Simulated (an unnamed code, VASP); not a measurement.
One calculation of CrSeS, two programs

The input POSCAR:

```
CrSeS
1.0
    3.1245472748      0.0000000000      0.0000000000
   -1.5622736374      2.7059373153      0.0000000000
    0.0000000000      0.0000000000     30.2576682784
Cr S Se
1 1 1
Direct
    0.3333333333      0.6666666667      0.2994059186
    0.6666666667      0.3333333333      0.3461663648
    0.6666666667      0.3333333333      0.2467634959
```

INCAR.step1

```
PREC = Accurate
ENCUT = 440
ISMEAR = 0
SIGMA = 0.01
LREAL = False
LASPH = True
NELM = 120
LDIPOL = True
IDIPOL = 3
DIPOL = 0.5 0.5 0.297
NBANDS = 19
GGA = PE
ALGO = Normal
EDIFF = 1E-5
LWAVE = True
LCHARG = False
GGA_COMPAT = False
NELMDL = -8
```

Contents of INCAR.step2:

```
PREC = Accurate
ENCUT = 440
EDIFF = 1E-6
ISMEAR = 0
SIGMA = 0.01
LREAL = False
LASPH = True
NELM = 120
ALGO = Normal
ISIF = 2
LWAVE = False
LCHARG = False
LDIPOL = True
IDIPOL = 3
DIPOL = 0.5 0.5 0.297
METAGGA = R2SCAN
LMIXTAU = True
NBANDS = 19
ISTART = 1
GGA_COMPAT = False
```

File KPOINTS:

```
regular mesh
0
Gamma
  12 12 1
```

Input for the unnamed code:

```yaml
crystal:
  lattice:
    - [3.1245472748, 0.0, 0.0]
    - [-1.5622736374, 2.7059373153, 0.0]
    - [0.0, 0.0, 30.2576682784]
  atoms:
    - { symbol: Cr, position: [0.3333333333, 0.6666666667, 0.2994059186] }
    - { symbol: S, position: [0.6666666667, 0.3333333333, 0.3461663648] }
    - { symbol: Se, position: [0.6666666667, 0.3333333333, 0.2467634959] }
  periodic: [true, true, false]
kpoints:
  mp_grid: { grid: [12, 12, 1] }
  band_path:
    path: [[0.0, 0.0, 0.0], [0.5, 0.0, 0.0], [0.3333333333, 0.3333333333, 0.0]]
    npoints: 1
hamiltonian:
  xc: r2scan
scf:
  occupations: { method: fixed }
  n_extra_bands: 4
output:
  forces: true
  stress: true
  eigenvalues: true
```

Alike in both runs: task single point; functional r2SCAN; k mesh 12 × 12 × 1; no spin polarisation.

```csv
,VASP,unnamed code
version,VASP 6.6.1,unnamed code
potentials or method,"VASP PAW PBE potentials, release 64 (Cr_pv, S, Se)","plane waves, PAW"
plane-wave cutoff (eV),440,500
occupations,"gaussian, width 0.01 eV",fixed
valence electrons in the cell,24,36
```

|  | VASP | unnamed code | unnamed code less VASP |
| --- | --- | --- | --- |
| gap on the k mesh at the Fermi level (eV) | 0.82 | 0.82 | 0.000 |
| rms of the force components (eV/Å) | 0.011 | 0.000 | -0.0111 |

VASP's potentials were made for PBE, not for r2SCAN. Atom by atom the forces differ by 0.011 eV/Å (rms over components). VASP's potentials hold 24 valence electrons a cell and the unnamed code's 36, so a difference there can come from the potentials and not from the codes.

Cost of the runs:

|  | unnamed code | VASP |
| --- | --- | --- |
| wall time | 8.6 s | not given |
| run on | 4 threads | 1 core |
| processor | Arm Neoverse V2 | Intel Xeon 6975P-C (Granite Rapids) |
| launch command | `dft run input.yaml --threads 4 --pin off --max-ram 5529MiB --backend cpu --events-out ev --progress --plain --runs-dir out` | `mpirun -np 1 vasp_std > vasp.out` |

Each time is that of a single run on a host shared with other jobs, which can slow it. A run may also have computed things that aren't shown. The unnamed code was a development build.
